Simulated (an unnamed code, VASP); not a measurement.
# One calculation of H, two programs

Contents of INCAR:

```
PREC = Accurate
ENCUT = 400
EDIFF = 1E-8
ISMEAR = 0
SIGMA = 0.01
LREAL = F
LASPH = T
NELM = 120
ALGO = Normal
ISIF = 2
LWAVE = F
LCHARG = F
LEFG = T
NBANDS = 8
GGA_COMPAT = F
```

File KPOINTS:

```
Automatic mesh
0
Gamma
  12 12 12
```

POSCAR

```
H
1.0
   -1.4101919662      1.4101919662      1.9306203762
    1.4101919662     -1.4101919662      1.9306203762
    1.4101919662      1.4101919662     -1.9306203762
H
2
Direct
    0.9001519543      0.9001519543      0.0000000000
    0.0998480457      0.0998480457      0.0000000000
```

Input for the unnamed code:

```yaml
crystal:
  lattice:
    - [-1.4101919662, 1.4101919662, 1.9306203762]
    - [1.4101919662, -1.4101919662, 1.9306203762]
    - [1.4101919662, 1.4101919662, -1.9306203762]
  atoms:
    - { symbol: H, position: [0.9001519543, 0.9001519543, 0.0] }
    - { symbol: H, position: [0.0998480457, 0.0998480457, 0.0] }
basis:
  ecutwfc: 420
kpoints:
  mp_grid: { grid: [12, 12, 12] }
hamiltonian:
  xc: lda
scf:
  occupations: { method: fixed }
output:
  forces: true
  stress: true
  eigenvalues: true
  efg: {}
checkpoint:
  read: start.run
  write: ck
  compress: false
  write_wavefunctions: false
  write_every: 100000
```

Alike in both runs: task electric field gradients; functional LDA; k mesh 12 × 12 × 12; no spin polarisation.

|  | VASP | unnamed code |
| --- | --- | --- |
| version | VASP 6.6.1 | unnamed code |
| potentials or method | VASP PAW LDA potentials, release 64 (H) | scalar-relativistic, plane waves, PAW |
| plane-wave cutoff (eV) | 400 | 420 |
| occupations | gaussian, width 0.01 eV | fixed |
| valence electrons in the cell | 2 | 2 |

```csv
,VASP,unnamed code,unnamed code less VASP
gap on the k mesh at the Fermi level (eV),7.16,7.18,+0.016
least direct gap on the mesh (eV),7.69,7.71,+0.015
pressure (GPa),-1.2,0.0,+1.19
rms of the force components (eV/Å),0.025,0.000,-0.0250
size of Vzz on the site where it differs most (V/Å²),28.5,28.6,+0.15
```

LDA's correlation is that of Perdew and Zunger in VASP and of Perdew and Wang (1992) in the unnamed code. Atom by atom the forces differ by 0.026 eV/Å (rms over components).
